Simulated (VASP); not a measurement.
LiHF2, 4 atoms in the cell. Symmetry: R3m, No. 160, trigonal system. The conventional cell has a = 2.934 Å, b = 2.934 Å, c = 13.100 Å, α = 90.00°, β = 90.00°, γ = 120.00°. Li (site symmetry 3m) has 6 F at 1.99 to 2.04 Å and 3 H at 2.70 Å within 2.7 Å. H (site symmetry 3m) has 2 F at 0.97 to 1.22 Å within 1.3 Å. Within 1.3 Å of F (site symmetry 3m) lie 1 H at 0.97 Å. F (site symmetry 3m) has 1 H at 1.22 Å within 1.6 Å.  This cell differs from its parent crystal: shortest bond scaled by 0.85.

| Item | Value |
| --- | --- |
| Program | VASP 6.6.1 |
| Task | single point |
| Functional | LDA |
| Potentials or basis | VASP PAW LDA potentials, release 64 (Li_sv, H, F) |
| Cutoff | 520 eV |
| k mesh | 8 × 8 × 8 |
| Occupations | fermi-dirac, width 0.03 eV |
| Spin | no spin polarisation |
| Dipole correction | no |
| Further INCAR settings | ALGO = Normal; EDIFF = 1e-07; NBANDS = 17 |

Potentials or basis: VASP PAW LDA potentials, release 64 (Li_sv, H, F).

Launch:

```console
$ cat potpaw_LDA.64/Li_sv/POTCAR potpaw_LDA.64/H/POTCAR potpaw_LDA.64/F/POTCAR > POTCAR
$ mpirun -np 1 vasp_std > vasp.out
```

Hardware: 1 thread of Intel(R) Xeon(R) Platinum 8259CL CPU @ 2.50GHz (Skylake/Cascade Lake) (shared host).

How long does it take, and how much memory?

It took 56 s on 1 thread of Intel(R) Xeon(R) Platinum 8259CL CPU @ 2.50GHz (Skylake/Cascade Lake) (shared host), peak memory 0.18 GiB. Counts: scf iterations 14, k points 65.
